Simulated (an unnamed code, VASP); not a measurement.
**MoSe in VASP and in the unnamed code**

INCAR

```
SYSTEM = MoSe
PREC = Accurate
ENCUT = 500
EDIFF = 1E-6
ISMEAR = 0
SIGMA = 0.1
LREAL = .False.
LASPH = .True.
NELM = 300
ALGO = All
ISIF = 2
LWAVE = .False.
LCHARG = .False.
LMAXMIX = 4
LDAU = .True.
LDAUTYPE = 2
LDAUL = 2 -1
LDAUU = 4.38 0
LDAUJ = 0 0
LDAUPRINT = 1
GGA = PE
NBANDS = 17
GGA_COMPAT = .False.
ISEARCH = 1
KPAR = 4
```

Contents of KPOINTS:

```
Automatic mesh
0
Gamma
  12 12 12
  0 0 0
```

File POSCAR:

```
MoSe
1.0
    3.7337665803      0.0000000000      0.0000000000
    0.0000000000      3.7337665803      0.0000000000
    0.0000000000      0.0000000000      3.7337665803
Mo Se
1 1
Direct
    0.0000000000      0.0000000000      0.0000000000
    0.5000000000      0.5000000000      0.5000000000
```

Input for the unnamed code:

```yaml
crystal:
  lattice:
    - [3.7337665803, 0.0, 0.0]
    - [0.0, 3.7337665803, 0.0]
    - [0.0, 0.0, 3.7337665803]
  atoms:
    - { symbol: Mo, position: [0.0, 0.0, 0.0] }
    - { symbol: Se, position: [0.5, 0.5, 0.5] }
basis:
  ecutwfc: 420
kpoints:
  mp_grid: { grid: [12, 12, 12] }
hamiltonian:
  xc: pbe
  hubbard: { sites: [{ species: Mo, l: d, u_eff: 4.38 }] }
scf:
  occupations: { method: gaussian, width: 0.1 }
output:
  forces: true
  stress: true
  eigenvalues: true
```

Alike in both runs: task single point; functional PBE; k mesh 12 × 12 × 12; occupations gaussian, width 0.1 eV; no spin polarisation; Hubbard terms Mo d U = 4.38 eV.

```csv
,VASP,unnamed code
version,VASP 6.6.1,unnamed code
potentials or method,"VASP PAW PBE potentials, release 64 (Mo_sv, Se)","scalar-relativistic, plane waves, PAW"
plane-wave cutoff (eV),500,420
valence electrons in the cell,20,30
```

The unnamed code gave:

```
gap on the k mesh at the Fermi level (eV) : 0.16
least direct gap on the mesh (eV)         : 1.04
pressure (GPa)                            : -14.8
```

**Question.** Which values does VASP return?

**Answer.** gap on the k mesh at the Fermi level (eV): 0.26; least direct gap on the mesh (eV): 1.12; pressure (GPa): -15.4.

The programs project onto different local orbitals, so the same U acts differently, and such runs can settle in different states. VASP's potentials hold 20 valence electrons a cell and the unnamed code's 30, so a difference there can come from the potentials and not from the codes. The unnamed code's warnings: negative dielectric reading.

Cost of the runs:

|  | VASP | unnamed code |
| --- | --- | --- |
| wall time | not given | 37 s |
| run on | 4 cores (one MPI rank each) | 1 thread |
| processor | AMD EPYC 9R45 (Zen 5) | Arm Neoverse V1 |
| launch command | `mpirun -np 4 vasp_std > vasp.out` | `dft run input.yaml --threads 1 --pin off --max-ram 2560MiB --backend cpu --events-out ev --progress --plain --runs-dir out` |

Each run was timed once on a shared host, so it is rough. A run may also have computed things that aren't shown. The unnamed code was a development build. These times show the scale of the cost.
